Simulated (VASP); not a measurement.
# Au (Fm-3m) in VASP: further runs

Runs on Au. Level: PBE. Tasks: relaxation of cell and atoms, single point.

Program: VASP 6.6.1. These are calculated values, not measurements. Logs are shortened: lines on timing, memory, paths and dates and some standing lists are left out, and cuts for length are marked.

## 1. The cell of the first run

It takes space group Fm-3m (No. 225, cubic). The conventional cell has a = 4.166 Å, b = 4.166 Å, c = 4.166 Å, α = 90.00°, β = 90.00°, γ = 90.00°. Within 3.9 Å of Au (site symmetry m-3m) lie 12 Au at 2.95 Å.

## 2. Relaxation of cell and atoms, PBE

INCAR reads:

```
SYSTEM = Au
PREC     = Accurate       ! precision mode
ENCUT    = 500            ! plane-wave cutoff, eV
EDIFF    = 1E-7           ! SCF threshold, eV
ISMEAR   = 0              ! smearing method
SIGMA    = 0.1            ! smearing width, eV
LREAL    = .False.        ! projectors in reciprocal space
LASPH    = .True.         ! aspherical terms in the spheres
NELM     = 120            ! most SCF steps
ALGO     = Normal         ! electronic algorithm
ISIF     = 3              ! what is computed and relaxed
LWAVE    = .False.        ! write WAVECAR
LCHARG   = .False.        ! write CHGCAR
GGA      = PE             ! functional
IBRION   = 2              ! ionic algorithm
NSW      = 100            ! ionic steps
EDIFFG   = -0.002         ! ionic threshold
GGA_COMPAT= .False.      
NELMIN   = 4
```

KPOINTS reads:

```
regular mesh
0
Gamma
  18 18 18
  0 0 0
```

POSCAR reads:

```
Au
1.0
    0.0000000000      2.0828567341      2.0828567341
    2.0828567341      0.0000000000      2.0828567341
    2.0828567341      2.0828567341      0.0000000000
Au
1
Direct
    0.0000000000      0.0000000000      0.0000000000
```

Potentials or basis: VASP PAW PBE potentials, release 64 (Au).

Started as:

```console
cat potpaw_PBE.64/Au/POTCAR > POTCAR
mpirun -np 1 vasp_std > vasp.out
```

OUTCAR:

```text
SYSTEM = Au
   PREC = Accurate
   ENCUT = 500
   EDIFF = 1E-7
   ISMEAR = 0
   LREAL = .False.
   LASPH = .True.
   NELM = 120
   ISIF = 3
   GGA = PE
   IBRION = 2
   NSW = 100
   EDIFFG = -0.002
   NELMIN = 4

 ion  position               nearest neighbor table
   1  0.000  0.000  0.000-

  LATTYP: Found a face centered cubic cell.
 ALAT       =     4.1657134682

  Lattice vectors:

 A1 = (   0.0000000000,   2.0828567341,   2.0828567341)
 A2 = (   2.0828567341,   0.0000000000,   2.0828567341)
 A3 = (   2.0828567341,   2.0828567341,   0.0000000000)

Analysis of symmetry for initial positions (statically):
=====================================================================
 Subroutine PRICEL returns:
 Original cell was already a primitive cell.

 Routine SETGRP: Setting up the symmetry group for a
 face centered cubic supercell.

 Subroutine GETGRP returns: Found 48 space group operations
 (whereof 48 operations were pure point group operations)
 out of a pool of 48 trial point group operations.

The static configuration has the point symmetry O_h .

Analysis of symmetry for dynamics (positions and initial velocities):
=====================================================================
 Subroutine PRICEL returns:
 Original cell was already a primitive cell.

 Routine SETGRP: Setting up the symmetry group for a
 face centered cubic supercell.

 Subroutine GETGRP returns: Found 48 space group operations
 (whereof 48 operations were pure point group operations)
 out of a pool of 48 trial point group operations.

The dynamic configuration has the point symmetry O_h .

 Subroutine INISYM returns: Found 48 space group operations
 (whereof 48 operations are pure point group operations),
 and found     1 'primitive' translations

----------------------------------------------------------------------------------------

                                     Primitive cell

  volume of cell :      18.0721

  direct lattice vectors                    reciprocal lattice vectors
     0.000000000  2.082856734  2.082856734    -0.240054917  0.240054917  0.240054917
     2.082856734  0.000000000  2.082856734     0.240054917 -0.240054917  0.240054917
     2.082856734  2.082856734  0.000000000     0.240054917  0.240054917 -0.240054917

  length of vectors
     2.945604242  2.945604242  2.945604242     0.415787312  0.415787312  0.415787312

  position of ions in fractional coordinates (direct lattice)
     0.000000000  0.000000000  0.000000000

  ion indices of the primitive-cell ions
   primitive index   ion index
                 1           1

----------------------------------------------------------------------------------------

 KPOINTS: regular mesh

Automatic generation of k-mesh.
 Grid dimensions read from file:
 generate k-points for:   18   18   18

 Generating k-lattice:

  Cartesian coordinates                     Fractional coordinates (reciprocal lattice)
    -0.013336384  0.013336384  0.013336384     0.055555556  0.000000000  0.000000000
     0.013336384 -0.013336384  0.013336384     0.000000000  0.055555556  0.000000000
     0.013336384  0.013336384 -0.013336384     0.000000000  0.000000000  0.055555556

  Length of vectors
     0.023099295  0.023099295  0.023099295

  Shift w.r.t. Gamma in fractional coordinates (k-lattice)
     0.000000000  0.000000000  0.000000000

 Subroutine IBZKPT returns following result:
 ===========================================

 Found    195 irreducible k-points:

 Following reciprocal coordinates:
            Coordinates               Weight
  0.000000  0.000000  0.000000      1.000000
  0.055556  0.000000  0.000000      8.000000
  0.111111  0.000000  0.000000      8.000000
  0.166667  0.000000  0.000000      8.000000
  0.222222  0.000000  0.000000      8.000000
  0.277778  0.000000  0.000000      8.000000
[... 16 lines left out ...]
 -0.277778  0.055556  0.000000     24.000000
 -0.222222  0.055556  0.000000     24.000000
 [... further k-points ...]
   k-points           NKPTS =    195   k-points in BZ     NKDIM =    195   number of bands    NBANDS=      9
   number of dos      NEDOS =    301   number of ions     NIONS =      1
   total plane-waves  NPLWV =  13824
   dimension x,y,z NGX =    24 NGY =   24 NGZ =   24
   dimension x,y,z NGXF=    48 NGYF=   48 NGZF=   48
   ions per type =               1
   NGX,Y,Z   is equivalent  to a cutoff of  13.55, 13.55, 13.55 a.u.
   NGXF,Y,Z  is equivalent  to a cutoff of  27.09, 27.09, 27.09 a.u.
 SYSTEM =  Au
   PREC   = accura    normal or accurate (medium, high low for compatibility)
   ISTART =      0    job   : 0-new  1-cont  2-samecut
   ICHARG =      2    charge: 1-file 2-atom 10-const
   ISPIN  =      1    spin polarized calculation?
   LNONCOLLINEAR =      F non collinear calculations
   LSORBIT =      F    spin-orbit coupling
   LASPH  =      T    aspherical Exc in radial PAW
   ENCUT  =  500.0 eV  36.75 Ry    6.06 a.u.   5.37  5.37  5.37*2*pi/ulx,y,z
   NELM   =    120;   NELMIN=  4; NELMDL= -5     # of ELM steps
   EDIFF  = 0.1E-06   stopping-criterion for ELM
   LREAL  =      F    real-space projection
   EDIFFG = -.2E-02   stopping-criterion for IOM
   NSW    =    100    number of steps for IOM
   IBRION =      2    ionic relax: 0-MD 1-quasi-New 2-CG
   NFREE  =      1    steps in history (QN), initial steepest desc. (CG)
   ISIF   =      3    stress and relaxation
   ISYM   =      2    0-nonsym 1-usesym 2-fastsym
   POTIM  = 0.5000    time-step for ionic-motion
   TEBEG  =    0.0;   TEEND  =   0.0 temperature during run
   PSTRESS=    0.0 pullay stress
   NELECT =      11.0000    total number of electrons
   NUPDOWN=      -1.0000    fix difference up-down
   EMIN   =  10.00;   EMAX   =-10.00  energy-range for DOS
   EFERMI =   0.00;   METHOD = LEGACY
   ISMEAR =     0;   SIGMA  =   0.10  broadening in eV -4-tet -1-fermi 0-gaus
   EFERMI_NEDOS =   21; number of points for ismear=-14 and -15
   IALGO  =     38    algorithm
   IMIX   =      4    mixing-type and parameters
     AMIX     =   0.40;   BMIX     =  1.00
     AMIX_MAG =   1.60;   BMIX_MAG =  1.00
  volume/ion in A,a.u.               =      18.07       121.96
  Fermi-wavevector in a.u.,A,eV,Ry     =   1.387404  2.621814 26.189723  1.924890
  Thomas-Fermi vector in A             =   2.511628
   LORBIT       =      0    0 simple, 1 ext, 2 COOP (PROOUT), +10 PAW based schemes
   GGA     = PE    functional components
   LHFCALC =     F    Hartree Fock is set to
   AEXX    =    0.0000 exact exchange contribution
   IVDW    =     0    specifies the selected vdW correction
   LEPSILON=     F    determine dielectric tensor
   LRPA    =     F    only Hartree local field effects (RPA)
 conjugate gradient relaxation of ions
 non-spin polarized calculation
 Gauss-broadening in eV      SIGMA  =   0.10
  energy-cutoff  :      500.00
  volume of cell :       18.07
 maximum number of plane-waves:       473
 NGX is ok and might be reduce to    24

--------------------------------------- Ionic step        1  -------------------------------------------

 number of electron      11.0000001 magnetization

 Free energy of the ion-electron system (eV)
  ---------------------------------------------------
  ext. energy  EPLUGINS =         0.00000000
  ---------------------------------------------------
  free energy    TOTEN  =        -3.22206842 eV

  energy without entropy =       -3.22081037  energy(sigma->0) =       -3.22143940

------------------------ aborting loop because EDIFF is reached ----------------------------------------

  FORCE on cell =-STRESS in cart. coord.  units (eV):
  Direction    XX          YY          ZZ          XY          YZ          ZX
  --------------------------------------------------------------------------------------
  -------------------------------------------------------------------------------------
  Total       -0.1134463     -0.1134463     -0.1134463     -0.0000000      0.0000000      0.0000000
  in kB      -10.0575662    -10.0575662    -10.0575662     -0.0000000      0.0000000      0.0000000
  external PRESSURE =     -10.0575662 kB  Pullay stress =       0.0000000 kB
[... 55 lines left out ...]
  energy  without entropy=       -3.2205359070  energy(sigma->0) =       -3.22117776

--------------------------------------- Ionic step        3  -------------------------------------------

 number of electron      11.0000002 magnetization

 Free energy of the ion-electron system (eV)
  ---------------------------------------------------
  ext. energy  EPLUGINS =         0.00000000
  ---------------------------------------------------
  free energy    TOTEN  =        -3.22248873 eV

  energy without entropy =       -3.22121948  energy(sigma->0) =       -3.22185411

 E-fermi :   8.5939     XC(G=0): -12.4108

 val. band max:        8.5790680870   @ k =   0.5000   0.2778   0.1111
 cond. band min:       8.6219757716   @ k =   0.5000   0.1667   0.0556
 fundamental gap:      0.0429076846
 Fermi energy:         8.5938790124

 k-point     1 :       0.0000    0.0000    0.0000
  band No.  band energies     occupation
      1      -0.6834      2.00000
      2       4.2156      2.00000
      3       4.2156      2.00000
      4       4.2156      2.00000
      5       5.5984      2.00000
      6       5.5984      2.00000
      7      23.2210      0.00000
      8      26.9246      0.00000
      9      26.9246      0.00000
[... 265 lines left out ...]
 k-point    24 :      -0.2222    0.0556    0.0000
  band No.  band energies     occupation
      1       1.0400      2.00000
      2       3.9852      2.00000
      3       4.4991      2.00000
      4       4.5315      2.00000
      5       5.5187      2.00000
      6       5.9582      2.00000
      7      19.8867      0.00000
      8      24.1369      0.00000
      9      26.6769      0.00000

 [... further k-points ...]

------------------------ aborting loop because EDIFF is reached ----------------------------------------

  FORCE on cell =-STRESS in cart. coord.  units (eV):
  Direction    XX          YY          ZZ          XY          YZ          ZX
  --------------------------------------------------------------------------------------
  -------------------------------------------------------------------------------------
  Total        0.0012273      0.0012273      0.0012273      0.0000000      0.0000000     -0.0000000
  in kB        0.1096056      0.1096056      0.1096056      0.0000000      0.0000000     -0.0000000
  external PRESSURE =       0.1096056 kB  Pullay stress =       0.0000000 kB
[... 16 lines left out ...]
  FREE ENERGIE OF THE ION-ELECTRON SYSTEM (eV)
  ---------------------------------------------------
  free  energy   TOTEN  =        -3.2224887340 eV

  energy  without entropy=       -3.2212194812  energy(sigma->0) =       -3.22185411

 reached required accuracy - stopping structural energy minimisation
```

Run time: 48 s. Hardware: 1 thread of Intel Xeon (Emerald Rapids), shared host; peak memory 0.17 GiB.

What came out:

| Quantity | Value |
| --- | --- |
| Free energy | -3.2225 eV |
| Relaxed volume | 17.94 Å³/atom |
| Relaxed cell | a = 2.938 Å, b = 2.938 Å, c = 2.938 Å, α = 60.00°, β = 60.00°, γ = 60.00° |
| Space group after relaxing (to 0.1 Å) | Fm-3m (No. 225) |
| Energy gained by relaxing | 0.4 meV/atom |
| Ionic steps | 3 |
| Pressure after relaxing | 0.0 GPa |
| Band gap on the k mesh | zero (an odd number of electrons rules out a gap without spin polarisation) |

Step by step:
```
step  energy change (eV)  largest force (eV/Å)  pressure (GPa)  volume (Å³)
   1              0.0000                0.0000           -1.01        18.07
   2              0.0002                0.0000            1.34        17.78
   3             -0.0004                0.0000            0.01        17.94
```

Final structure:
```xyz
1
Lattice="0.0000 2.0778 2.0778 2.0778 0.0000 2.0778 2.0778 2.0778 0.0000" Properties=species:S:1:pos:R:3 pbc="T T T"
Au    0.0000    0.0000    0.0000
```

Caveat: spin-orbit coupling is left out, which moves the levels of the heavy elements.

## 3. Single point, PBE

This run uses another cell than the first one, of 17.97 Å³/atom.

INCAR reads:

```
ALGO     = Normal         # electronic algorithm
EDIFF    = 1E-6           # SCF threshold, eV
ENCUT    = 500            # plane-wave cutoff, eV
GGA      = PE             # functional
GGA_COMPAT= False        
ISIF     = 2              # what is computed and relaxed
ISMEAR   = 0              # smearing method
LASPH    = True           # aspherical terms in the spheres
LCHARG   = False          # write CHGCAR
LREAL    = False          # projectors in reciprocal space
LWAVE    = False          # write WAVECAR
NBANDS   = 12             # bands
NELM     = 120            # most SCF steps
PREC     = Accurate       # precision mode
SIGMA    = 0.1            # smearing width, eV
```

KPOINTS reads:

```
k-points
0
Gamma
  18 18 18
```

POSCAR reads:

```
Au
1.0
    0.0000000000      2.0790676194      2.0790676194
    2.0790676194      0.0000000000      2.0790676194
    2.0790676194      2.0790676194      0.0000000000
Au
1
Direct
    0.0000000000      0.0000000000      0.0000000000
```

Potentials or basis: VASP PAW PBE potentials, release 64 (Au).

Started as:

```console
cat potpaw_PBE.64/Au/POTCAR > POTCAR
mpirun -np 1 vasp_std > vasp.out
```

Run time: 37 s. Hardware: 1 thread of Intel Xeon 8481C, shared host; peak memory 0.17 GiB.

The run converged. Its results:

```yaml
Free_energy: -3.2224 eV
Pressure: -0.3 GPa
Band_gap_on_the_k_mesh: zero (an odd number of electrons rules out a gap without spin polarisation)
```

Levels at points of the mesh, in eV from the Fermi level:
```
           k point  band 2  band 3  band 4  band 5  band 6  band 7  band 8  band 9  band 10  band 11
(0.00, 0.00, 0.00)   -4.37   -4.37   -4.37   -2.99   -2.99   14.63   18.32   18.32    18.32    23.06
(0.50, 0.00, 0.00)   -4.40   -4.40   -1.90   -1.90   -0.66    2.84   14.07   16.78    16.78    24.18
(0.50, 0.50, 0.00)   -6.25   -1.94   -1.60   -1.60    1.22    5.40    9.90    9.90    16.69    19.14
```

Caveat: spin-orbit coupling is left out, which moves the levels of the heavy elements.

## 4. Single point, PBE

INCAR reads:

```
PREC = Accurate
ENCUT = 500
EDIFF = 1E-6
ISMEAR = 0
SIGMA = 0.1
LREAL = F
LASPH = T
NELM = 120
ALGO = Normal
ISIF = 2
LWAVE = F
LCHARG = F
GGA = PE
NBANDS = 12
GGA_COMPAT = F
```

KPOINTS reads:

```
Automatic mesh
0
Gamma
  8 8 8
```

POSCAR reads:

```
Au
1.0
    0.0000000000      2.0828567341      2.0828567341
    2.0828567341      0.0000000000      2.0828567341
    2.0828567341      2.0828567341      0.0000000000
Au
1
Direct
    0.0000000000      0.0000000000      0.0000000000
```

Started as:

```console
cat potpaw_PBE.64/Au/POTCAR > POTCAR
mpirun -np 1 vasp_std > vasp.out
```

It took 3.5 s on 1 thread of Intel Xeon 8481C, shared host; peak memory 0.14 GiB.

It converged, with:

```
Free energy            : -3.1881 eV
Pressure               : -0.3 GPa
Band gap on the k mesh : zero (an odd number of electrons rules out a gap without spin polarisation)
```

Levels at points of the mesh, in eV from the Fermi level:
```
           k point  band 3  band 4  band 5  band 6  band 7  band 8  band 9  band 10
(0.00, 0.00, 0.00)   -4.28   -4.28   -2.92   -2.92   14.69   18.35   18.35    18.35
(0.50, 0.00, 0.00)   -4.31   -1.83   -1.83   -0.59    2.87   14.13   16.79    16.79
(0.50, 0.50, 0.00)   -1.88   -1.54   -1.54    1.29    5.42    9.94    9.94    16.68
```

Caveat: spin-orbit coupling is left out, which moves the levels of the heavy elements.

## 5. Summary

```csv
task,cell,k mesh,gap on the mesh (eV),pressure (GPa)
relaxation of cell and atoms,"relaxed from a = 2.946 Å, angles 60.0°, 1 atom",18 × 18 × 18,none,0.0
single point,"a = 2.940 Å, angles 60.0°, 1 atom",18 × 18 × 18,none,-0.3
single point,"a = 2.946 Å, angles 60.0°, 1 atom",8 × 8 × 8,none,-0.3
```

Alike in all rows: level PBE; potentials or basis VASP PAW PBE potentials, release 64 (Au); no spin polarisation; cutoff (eV) 500; smearing gaussian 0.1 eV.

Caveats: spin-orbit coupling is left out, which moves the levels of the heavy elements.

Total energies depend on the potentials used, so only differences within one code and one set of settings carry meaning.

The gap in the log of VASP goes by the Fermi energy; the results here count the filled bands.